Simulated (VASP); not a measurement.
# Si8BO16 (a cell with a defect) in VASP: notebook

Runs on Si8BO16 (a cell with a defect). Level: PBE. Tasks: single point.

All numbers are computed with VASP 6.6.1; they aren't measurements. Logs are shortened: lines on timing, memory, paths and dates and some standing lists are left out, and cuts for length are marked.

### 1 The cell of the first run

The cell holds a defect, 25 atoms: a = 7.649 Å, b = 7.655 Å, c = 7.530 Å, α = 101.23°, β = 75.83°, γ = 75.53°.

### 2 Single point, PBE, collinear spin

The input, INCAR:

```
ALGO = Normal ; EDIFF = 1E-6
ENCUT = 520 ; GGA = PE
GGA_COMPAT = False ; ISIF = 2
ISMEAR = -1 ; ISPIN = 2
LASPH = True ; LCHARG = False
LORBIT = 11 ; LREAL = False
LWAVE = False ; MAGMOM = 0 0 0 0 0 0 0 0 0 0 0 0 0 0 0 0 0 0 0 0 0 0 0 0 0.13
NBANDS = 88 ; NELM = 200
PREC = Accurate ; SIGMA = 0.02
```

The input, KPOINTS:

```
k-points
0
Gamma
  1 1 1
```

The input, POSCAR:

```
Si8BO16
1.0
   -3.0730090000      3.5375600000      6.0459070000
    3.3790160000     -3.2603180000      6.0459070000
    3.2383750000      6.7978770000      0.0000000000
Si O B
8 16 1
Direct
    0.3933813469      0.4423410682      0.0996138102
    0.3522192443      0.0769636723      0.0127877183
    0.7245373534      0.1502031942      0.0416476817
    0.9303891172      0.2320998195      0.3249855644
    0.8861434327      1.0530527872      0.6390379519
    0.7335856446      0.6437924725      0.5122724276
    0.1122172679      0.6759688554      0.5185733882
    0.3452795256      0.6737900697      0.8103445905
    0.3176737208      0.6483682643      0.0275963915
    0.5779378872      0.0122134334      0.0228938718
    0.6161113136      0.3623192180      0.0643943881
    0.8198112359      0.1117280683      0.2105859809
    0.1677373556      0.1356579827      0.2122879251
    0.8504327882      0.4649198959      0.3222961655
    0.3104282017      0.2873150319     -0.0022830685
    0.2724902004      0.5284483520      0.3145186712
    0.8876376969      0.2370405358      0.5494591789
   -0.1084255463      0.7029434573      0.6102906955
    0.0885016640      0.8875636311      0.5191414520
    0.1872612262      0.6515872708      0.7092852495
    0.5667945518      0.5767724928      0.6658096352
    0.3373951545      0.8957862359      0.8398787425
    0.6717781031      1.0259655108      0.6628714341
    0.8935238031      0.0927963636      0.8506260984
    0.5831423723     -0.0648578535      0.5715080814
```

Potentials or basis: VASP PAW PBE potentials, release 64 (Si, O, B).

Run with:

```
> cat potpaw_PBE.64/Si/POTCAR potpaw_PBE.64/O/POTCAR potpaw_PBE.64/B/POTCAR > POTCAR
> mpirun -np 1 vasp_gam > vasp.out
```

OUTCAR:

```text
EDIFF = 1E-6
   ENCUT = 520
   GGA = PE
   ISIF = 2
   ISMEAR = -1
   ISPIN = 2
   LASPH = True
   LORBIT = 11
   LREAL = False
   NELM = 200
   PREC = Accurate

 ion  position               nearest neighbor table
   1  0.393  0.442  0.100-  16 1.57  11 1.59  15 1.63   9 1.77   3 2.80   2 2.86   8 3.10
   2  0.352  0.077  0.013-  15 1.59  13 1.68  10 1.70  22 1.75   1 2.86   3 3.09
   3  0.725  0.150  0.042-  24 1.58  11 1.58  12 1.65  10 1.73   1 2.80   5 2.85   4 3.01   2 3.09

   4  0.930  0.232  0.325-  17 1.63  12 1.66  13 1.70  14 1.74   5 2.95   3 3.01   6 3.01
   5  0.886  0.053  0.639-  24 1.58  19 1.65  23 1.67  17 1.68   7 2.80   3 2.85   4 2.95
   6  0.734  0.644  0.512-  14 1.65  18 1.67  21 1.75  25 2.14   7 2.98   4 3.01
   7  0.112  0.676  0.519-  19 1.58  18 1.60  16 1.69  20 1.70   5 2.80   6 2.98
   8  0.345  0.674  0.810-  20 1.60   9 1.65  22 1.65  21 1.66   1 3.10
   9  0.318  0.648  0.028-   8 1.65   1 1.77
  10  0.578  0.012  0.023-   2 1.70   3 1.73
  11  0.616  0.362  0.064-   3 1.58   1 1.59
  12  0.820  0.112  0.211-   3 1.65   4 1.66
  13  0.168  0.136  0.212-   2 1.68   4 1.70
  14  0.850  0.465  0.322-   6 1.65   4 1.74
[... 9 lines left out ...]
  24  0.894  0.093  0.851-   3 1.58   5 1.58
  25  0.583  0.935  0.572-  23 1.30   6 2.14

  LATTYP: Found a triclinic cell.
 ALAT       =     7.6550907272
 B/A-ratio  =     1.5331328473
 C/A-ratio  =     0.9992342897
 COS(alpha) =     0.0060077031
 COS(beta)  =     0.2499451556
 COS(gamma) =     0.7771528145

  Lattice vectors:

 A1 = (  -3.3790160000,   3.2603180000,  -6.0459070000)
 A2 = (  -0.1406410000,  10.0581950000,  -6.0459070000)
 A3 = (   3.0730090000,  -3.5375600000,  -6.0459070000)

Analysis of symmetry for initial positions (statically):
=====================================================================
 Subroutine PRICEL returns:
 Original cell was already a primitive cell.

 Routine SETGRP: Setting up the symmetry group for a
 triclinic supercell.

 Subroutine GETGRP returns: Found  1 space group operations
 (whereof  1 operations were pure point group operations)
 out of a pool of  2 trial point group operations.

The static configuration has the point symmetry C_1 .

Analysis of symmetry for dynamics (positions and initial velocities):
=====================================================================
 Subroutine PRICEL returns:
 Original cell was already a primitive cell.

 Routine SETGRP: Setting up the symmetry group for a
 triclinic supercell.

 Subroutine GETGRP returns: Found  1 space group operations
 (whereof  1 operations were pure point group operations)
 out of a pool of  2 trial point group operations.

The dynamic configuration has the point symmetry C_1 .

Analysis of structural, dynamic, and magnetic symmetry:
=====================================================================
 Subroutine PRICEL returns:
 Original cell was already a primitive cell.

 Routine SETGRP: Setting up the symmetry group for a
 triclinic supercell.

 Subroutine GETGRP returns: Found  1 space group operations
 (whereof  1 operations were pure point group operations)
 out of a pool of  2 trial point group operations.

The overall configuration has the point symmetry C_1 .

 Subroutine INISYM returns: Found  1 space group operations
 (whereof  1 operations are pure point group operations),
 and found     1 'primitive' translations

----------------------------------------------------------------------------------------

                                     Primitive cell

  volume of cell :     398.2690

  direct lattice vectors                    reciprocal lattice vectors
    -3.073009000  3.537560000  6.045907000    -0.103194909  0.049160027  0.084184982
     3.379016000 -3.260318000  6.045907000     0.103194909 -0.049160027  0.081216173
     3.238375000  6.797877000  0.000000000     0.103194925  0.097944717 -0.004857233

  length of vectors
     7.649229145  7.655090727  7.529821004     0.141961293  0.140221127  0.142358536

  position of ions in fractional coordinates (direct lattice)
     0.393381347  0.442341068  0.099613810
     0.352219244  0.076963672  0.012787718
[... 82 lines left out ...]
   number of dos      NEDOS =    301   number of ions     NIONS =     25
   total plane-waves  NPLWV = 201600
   dimension x,y,z NGX =    60 NGY =   60 NGZ =   56
   dimension x,y,z NGXF=   120 NGYF=  120 NGZF=  112
   ions per type =               8  16   1
   NGX,Y,Z   is equivalent  to a cutoff of  13.04, 13.03, 12.36 a.u.
   NGXF,Y,Z  is equivalent  to a cutoff of  26.08, 26.06, 24.73 a.u.
 SYSTEM =  unknown system
   PREC   = accura    normal or accurate (medium, high low for compatibility)
   ISTART =      0    job   : 0-new  1-cont  2-samecut
   ICHARG =      2    charge: 1-file 2-atom 10-const
   ISPIN  =      2    spin polarized calculation?
   LNONCOLLINEAR =      F non collinear calculations
   LSORBIT =      F    spin-orbit coupling
   LASPH  =      T    aspherical Exc in radial PAW
   ENCUT  =  520.0 eV  38.22 Ry    6.18 a.u.  14.22 14.23 14.00*2*pi/ulx,y,z
   NELM   =    200;   NELMIN=  2; NELMDL= -5     # of ELM steps
   EDIFF  = 0.1E-05   stopping-criterion for ELM
   LREAL  =      F    real-space projection
   EDIFFG = 0.1E-04   stopping-criterion for IOM
   NSW    =      0    number of steps for IOM
   IBRION =     -1    ionic relax: 0-MD 1-quasi-New 2-CG
   NFREE  =      0    steps in history (QN), initial steepest desc. (CG)
   ISIF   =      2    stress and relaxation
   ISYM   =      2    0-nonsym 1-usesym 2-fastsym
   POTIM  = 0.5000    time-step for ionic-motion
   TEBEG  =    0.0;   TEEND  =   0.0 temperature during run
   PSTRESS=    0.0 pullay stress
   NELECT =     131.0000    total number of electrons
   NUPDOWN=      -1.0000    fix difference up-down
   EMIN   =  10.00;   EMAX   =-10.00  energy-range for DOS
   EFERMI =   0.00;   METHOD = LEGACY
   ISMEAR =    -1;   SIGMA  =   0.02  broadening in eV -4-tet -1-fermi 0-gaus
   EFERMI_NEDOS =   21; number of points for ismear=-14 and -15
   IALGO  =     38    algorithm
   IMIX   =      4    mixing-type and parameters
     AMIX     =   0.40;   BMIX     =  1.00
     AMIX_MAG =   1.60;   BMIX_MAG =  1.00
  volume/ion in A,a.u.               =      15.93       107.51
  Fermi-wavevector in a.u.,A,eV,Ry     =   1.130073  2.135528 17.375519  1.277065
  Thomas-Fermi vector in A             =   2.266768
   LORBIT       =     11    0 simple, 1 ext, 2 COOP (PROOUT), +10 PAW based schemes
   GGA     = PE    functional components
   LHFCALC =     F    Hartree Fock is set to
   AEXX    =    0.0000 exact exchange contribution
   IVDW    =     0    specifies the selected vdW correction
   LEPSILON=     F    determine dielectric tensor
   LRPA    =     F    only Hartree local field effects (RPA)
 spin polarized calculation
  energy-cutoff  :      520.00
  volume of cell :      398.27
 maximum number of plane-waves:      5345
 NGX is ok and might be reduce to    60

 number of electron     130.9999991 magnetization       1.0000624

 Free energy of the ion-electron system (eV)
  ---------------------------------------------------
  ext. energy  EPLUGINS =         0.00000000
  ---------------------------------------------------
  free energy    TOTEN  =      -187.77335332 eV

  energy without entropy =     -187.77335332  energy(sigma->0) =     -187.77335332

 E-fermi :   3.2712     XC(G=0):  -7.9079

 val. band max:        2.7454406614   @ k =   0.0000   0.0000   0.0000
 cond. band min:       4.4109156211   @ k =   0.0000   0.0000   0.0000
 fundamental gap:      1.6654749597
 Fermi energy:         3.2712033927

 spin component 1

 k-point     1 :       0.0000    0.0000    0.0000
  band No.  band energies     occupation
      1     -20.5471      1.00000
      2     -20.0403      1.00000
      3     -19.5828      1.00000
      4     -19.3864      1.00000
      5     -19.1999      1.00000
      6     -18.9530      1.00000
[... 69 lines left out ...]
     76       7.9044      0.00000
     77       7.9801      0.00000
 Fermi energy:         3.2712033927

 spin component 2

 k-point     1 :       0.0000    0.0000    0.0000
  band No.  band energies     occupation
      1     -20.5324      1.00000
      2     -20.0133      1.00000
      3     -19.5711      1.00000
      4     -19.3529      1.00000
      5     -19.1964      1.00000
      6     -18.9445      1.00000
[... 69 lines left out ...]
     76       7.9582      0.00000
     77       7.9959      0.00000
 [bands above 77 left out]

------------------------ aborting loop because EDIFF is reached ----------------------------------------

  FORCE on cell =-STRESS in cart. coord.  units (eV):
  Direction    XX          YY          ZZ          XY          YZ          ZX
  --------------------------------------------------------------------------------------
  -------------------------------------------------------------------------------------
  Total       -3.9522854      2.0805547     -3.2357514     -0.0095603     -3.8646822      3.0579938
  in kB      -15.8994606      8.3697642    -13.0169501     -0.0384598    -15.5470458     12.3018575
  external PRESSURE =      -6.8488822 kB  Pullay stress =       0.0000000 kB

 VOLUME and BASIS-vectors are now :
 -----------------------------------------------------------------------------
  energy-cutoff  :      520.00
  volume of cell :      398.27
      direct lattice vectors                 reciprocal lattice vectors
    -3.073009000  3.537560000  6.045907000    -0.103194909  0.049160027  0.084184982
     3.379016000 -3.260318000  6.045907000     0.103194909 -0.049160027  0.081216173
     3.238375000  6.797877000  0.000000000     0.103194925  0.097944717 -0.004857233

 POSITION                                       TOTAL-FORCE (eV/Angst)
 -----------------------------------------------------------------------------------
      0.60840      0.62660      5.05270         1.938767     -4.608293      0.645759
     -0.78090      1.08200      2.59480        -1.245061      1.296787     -2.853774
     -1.58410      2.35650      5.28860        -0.681982      2.361920     -3.106530
     -1.02240      4.74380      7.02830        -1.147746     -0.910115      1.941804
     -0.47442      7.30592      5.67829        -0.690379     -1.192091      0.869207
      1.58000      3.97850      8.32750         2.211050      0.250045     -1.783238
[... 17 lines left out ...]
      0.32240      8.64080      5.96320        -0.517618      0.667783      0.861794
      3.21862      2.89908      9.17941        -1.287814     -0.966142     -1.825922
 -----------------------------------------------------------------------------------
    total drift:                               -0.000881     -0.000922      0.000198

  FREE ENERGIE OF THE ION-ELECTRON SYSTEM (eV)
  ---------------------------------------------------
  free  energy   TOTEN  =      -187.7733533175 eV

  energy  without entropy=     -187.7733533175  energy(sigma->0) =     -187.77335332

 total charge

# of ion       s       p       d       tot
------------------------------------------
    1        0.646   0.986   0.000   1.632
    2        0.628   0.896   0.000   1.524
    3        0.654   0.994   0.000   1.648
    4        0.627   0.897   0.000   1.525
    5        0.650   0.966   0.000   1.616
    6        0.688   0.881   0.000   1.569
[... 17 lines left out ...]
   24        1.563   3.732   0.000   5.295
   25        0.756   1.100   0.000   1.856
--------------------------------------------------
tot         30.809  66.933   0.000  97.743

 magnetization (x)

# of ion       s       p       d       tot
------------------------------------------
    1        0.001   0.000   0.000   0.001
    2        0.000  -0.000   0.000   0.000
    3        0.000   0.000   0.000   0.000
    4        0.001   0.001   0.000   0.002
    5        0.005   0.009   0.000   0.013
    6        0.037   0.038   0.000   0.075
[... 17 lines left out ...]
   24        0.000   0.001   0.000   0.001
   25        0.110   0.237   0.000   0.347
--------------------------------------------------
tot          0.168   0.359   0.000   0.527
```

Run time: 1.9 min. Hardware: 1 thread of Intel Xeon 8481C, shared host; peak memory 0.62 GiB.

What came out:

```yaml
Free_energy: -187.7734 eV
Pressure: -0.7 GPa
Largest_force: 5.041 eV/Å
Net_moment: 1.00 μB per cell
Site_moments: Si +0.00, +0.01, +0.07 (each value once); O +0.00, +0.01, -0.00, +0.02, +0.03 (each value once); B +0.35 μB
Valence_electrons_inside_the_program's_atomic_spheres: Si 1.63, 1.52, 1.65, 1.62, 1.57, 1.60 (each value once); O 5.12, 5.27, 5.19, 5.16, 5.14, 5.25, 5.24, 5.18, 5.22, 5.21, 5.26, 5.29 (each value once); B 1.86
```

Forces on the atoms (eV/Å):
```
Si   1.939 -4.608  0.646
Si  -1.245  1.297 -2.854
Si  -0.682  2.362 -3.107
Si  -1.148 -0.910  1.942
Si  -0.690 -1.192  0.869
Si   2.211  0.250 -1.783
Si  -1.791  3.092  0.947
Si  -0.258  0.324  2.294
O   -2.465  1.071 -1.262
O    1.342  0.004  0.905
O    1.415 -0.526  0.845
O    0.673 -0.327  0.329
O    0.649  0.093 -1.297
O   -0.983  1.335 -0.985
O   -0.344 -1.716  1.702
O    3.805  2.244 -0.948
O   -0.713  0.533 -1.056
O   -1.442  0.255 -2.469
O    0.650 -2.175  1.610
O   -1.068 -0.819 -0.941
O   -1.119 -0.296  0.523
O    2.908  0.519  2.866
O    0.162 -0.512  2.187
O   -0.518  0.668  0.862
B   -1.288 -0.966 -1.826
```

Caveat: the k points lie up to 0.89 Å⁻¹ apart, too coarse for converged energies, forces and pressures.

### 3 Single point, PBE, collinear spin

INCAR is that of step 2.

KPOINTS is that of step 2.

The input, POSCAR:

```
Si8BO16
1.0
   -3.0730090000      3.5375600000      6.0459070000
    3.3790160000     -3.2603180000      6.0459070000
    3.2383750000      6.7978770000      0.0000000000
Si O B
8 16 1
Direct
    0.3589782664      0.4559532236      0.1077609003
    0.3471051420      0.1030175608      0.0515256074
    0.7100845094      0.1572129863      0.0668146499
    0.9333671918      0.2332567738      0.3182977296
    0.9084232987      1.0594204011      0.6282763690
    0.7388542244      0.6320401675      0.5039971722
    0.1105397659      0.6734451680      0.5393160760
    0.3640869328      0.7114836971      0.7947898637
    0.3578627299      0.5934420123     -0.0264128351
    0.5652757664      0.0302345515      0.0978066111
    0.5692578687      0.3599161990      0.1046734732
    0.8041640507      0.1274744942      0.2242065881
    0.1643337364      0.1096532766      0.2366862623
    0.8422058327      0.4434077237      0.2894427948
    0.3247242976      0.2924701118     -0.0305957458
    0.2476497029      0.5308769929      0.3440268385
    0.9067034160      0.2415610214      0.5487224923
   -0.0835898182      0.6037929903      0.5800136060
    0.0721146682      0.8821672948      0.4989698909
    0.1872741739      0.6630531632      0.7187641872
    0.5529531759      0.5647285879      0.6149699006
    0.3300873752      0.9443946835      0.8795574104
    0.7090945307      1.0328938922      0.5823874278
    0.8870944603      0.0754079401      0.8595189329
    0.6289752522     -0.0801080599      0.5219695145
```

Potentials or basis: VASP PAW PBE potentials, release 64 (Si, O, B).

Run with:

```
> cat potpaw_PBE.64/Si/POTCAR potpaw_PBE.64/O/POTCAR potpaw_PBE.64/B/POTCAR > POTCAR
> mpirun -np 1 vasp_gam > vasp.out
```

Run time: 95 s. Hardware: 1 thread of Intel Xeon 8481C, shared host; peak memory 0.61 GiB.

Results (log left out):

```yaml
Free_energy: -187.8478 eV
Pressure: 0.3 GPa
Largest_force: 4.126 eV/Å
Net_moment: 1.00 μB per cell
Site_moments: Si +0.00, +0.01, +0.08 (each value once); O +0.00, +0.01, +0.02, +0.04 (each value once); B +0.33 μB
Valence_electrons_inside_the_program's_atomic_spheres: Si 1.67, 1.53, 1.69, 1.58, 1.65, 1.59, 1.63, 1.45; O 5.19, 5.12, 5.30, 5.28, 5.15, 5.11, 5.20, 5.23, 5.26, 5.16 (each value once); B 1.97
```

Forces in eV/Å, atoms in the order of the input:
```
Si   2.078 -0.336  2.396
Si  -0.908  1.527 -1.232
Si  -1.464 -1.084 -1.363
Si   0.518  0.596  0.763
Si   4.002 -0.322 -0.217
Si  -1.152 -2.406 -2.244
Si   0.595 -0.007 -1.468
Si   0.268  1.990 -2.276
O    1.204 -2.607  2.589
O    0.743 -2.811 -2.065
O   -0.168  0.384  2.270
O   -0.412  3.029  0.998
O   -0.272 -1.644  1.595
O    1.320  1.408  0.906
O   -0.459  1.311 -3.885
O   -2.649 -1.750  0.043
O   -0.276 -0.388  0.057
O    0.254  1.972  2.690
O   -2.585  1.322 -0.311
O    0.565  0.557  1.524
O    1.247  0.047  2.126
O   -2.547  0.404 -1.564
O    1.230  1.270  2.363
O    0.155 -1.795 -0.182
B   -1.285 -0.665 -3.513
```

Stress tensor (GPa, compression positive):
```
-0.03 -2.24  2.17
-2.24 -2.30  2.44
 2.17  2.44  3.09
```

Levels at points of the mesh, in eV from the Fermi level:
Spin up:
| k point | band 62 | band 63 | band 64 | band 65 | band 66 | band 67 | band 68 | band 69 | band 70 | band 71 |
| --- | --- | --- | --- | --- | --- | --- | --- | --- | --- | --- |
| (0.00, 0.00, 0.00) | -4.63 | -4.51 | -4.33 | -4.11 | -0.57 | 0.81 | 1.02 | 2.72 | 3.14 | 3.33 |
Spin down:
```tsv
k point	band 62	band 63	band 64	band 65	band 66	band 67	band 68	band 69
(0.00, 0.00, 0.00)	-4.50	-4.45	-4.21	-4.06	0.89	1.17	1.39	2.75
```

Caveat: the k points lie up to 0.89 Å⁻¹ apart, too coarse for converged energies, forces and pressures.

(Part 1 of 2 ends here.)
